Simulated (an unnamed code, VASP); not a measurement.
## CuRu14: VASP beside the unnamed code

File INCAR:

```
SYSTEM = CuRu14
ALGO = Normal
EDIFF = 1E-6
ENCUT = 520
GGA = PS
GGA_COMPAT = .False.
ISIF = 2
ISMEAR = 1
LASPH = .True.
LCHARG = .False.
LREAL = .False.
LWAVE = .False.
NBANDS = 116
NELM = 120
PREC = Accurate
SIGMA = 0.1
```

The input KPOINTS:

```
k-points
0
Gamma
  4 4 2
  0 0 0
```

Contents of POSCAR:

```
CuRu14
1.0
    5.4453429800      0.0000000600      0.0000000000
   -2.7226715400      4.7158053200      0.0000000000
    0.0000000000      0.0000000000      8.5740128100
Ru Cu
14 1
Direct
    0.1702852500      0.3304528400      0.1227550000
    0.3298347000      0.1705780600      0.8766444400
    0.1707654000      0.8316648400      0.1219613800
    0.3218680000      0.6523213600      0.3807038600
    0.1722188700      0.8445813100      0.6280077900
    0.3239010000      0.6550121400      0.8696894300
    0.6686801200      0.3295671200      0.1218719100
    0.8486499900      0.1792596000      0.3805965100
    0.6554765800      0.3274643400      0.6281975000
    0.8455866600      0.1769302900      0.8699537800
    0.6639876500      0.8368747900      0.1306326700
    0.8317883100      0.6675515200      0.3798113800
    0.6653591700      0.8371594300      0.6266575700
    0.8325365000      0.6677928800      0.8734286200
    0.3346339800      0.1658534400      0.3760471400
```

Input for the unnamed code:

```yaml
crystal:
  lattice:
    - [5.44534298, 6.0e-08, 0.0]
    - [-2.72267154, 4.71580532, 0.0]
    - [0.0, 0.0, 8.57401281]
  atoms:
    - { symbol: Ru, position: [0.17028525, 0.33045284, 0.122755] }
    - { symbol: Cu, position: [0.33463398, 0.16585344, 0.37604714] }
    - { symbol: Ru, position: [0.3298347, 0.17057806, 0.87664444] }
    - { symbol: Ru, position: [0.1707654, 0.83166484, 0.12196138] }
    - { symbol: Ru, position: [0.321868, 0.65232136, 0.38070386] }
    - { symbol: Ru, position: [0.17221887, 0.84458131, 0.62800779] }
    - { symbol: Ru, position: [0.323901, 0.65501214, 0.86968943] }
    - { symbol: Ru, position: [0.66868012, 0.32956712, 0.12187191] }
    - { symbol: Ru, position: [0.84864999, 0.1792596, 0.38059651] }
    - { symbol: Ru, position: [0.65547658, 0.32746434, 0.6281975] }
    - { symbol: Ru, position: [0.84558666, 0.17693029, 0.86995378] }
    - { symbol: Ru, position: [0.66398765, 0.83687479, 0.13063267] }
    - { symbol: Ru, position: [0.83178831, 0.66755152, 0.37981138] }
    - { symbol: Ru, position: [0.66535917, 0.83715943, 0.62665757] }
    - { symbol: Ru, position: [0.8325365, 0.66779288, 0.87342862] }
basis:
  ecutwfc: 420
  xc_grid: 2
hamiltonian:
  xc: pbesol
  pseudopotentials: { kind: paw, paw: { folder: soft_1 } }
kpoints:
  mp_grid: { grid: [4, 4, 2] }
scf:
  occupations: { method: methfessel_paxton, width: 0.1 }
  max_iter: 140
output:
  forces: true
  eigenvalues: true
checkpoint:
  write: "../q0.start.pbesol.run"
  compress: false
  write_wavefunctions: false
  write_every: 100000
```

Alike in both runs: task single point; functional PBEsol; k mesh 4 × 4 × 2; occupations methfessel-paxton of order 1, width 0.1 eV; no spin polarisation.

```csv
,VASP,unnamed code
version,VASP 6.6.1,unnamed code
potentials or method,"VASP PAW PBE potentials, release 64 (Ru_pv, Cu), cutoff 520 eV",plane-wave PAW DFT
valence electrons in the cell,207,243
```

The unnamed code gave:

```
rms of the force components (eV/Å) : 0.040
```

Which values does VASP return?

rms of the force components (eV/Å): 0.041.

VASP's potentials were made for PBE, not for PBEsol, and the unnamed code warns of the same on its side. The functional is the same, so the differences come from potentials, cutoffs and numerics. VASP's potentials hold 207 valence electrons a cell and the unnamed code's 243, so a difference there can come from the potentials and not from the codes.

The k mesh is coarse, so the values compare programs but aren't converged.

Cost of the runs:

- unnamed code: 14 s of wall time on 1 NVIDIA H100 GPU, with 2 threads of an AMD EPYC 7R13 (Zen 3).

Each run was timed once on a shared host, so it is rough. A time includes anything else that the run computed. The unnamed code was a development build.
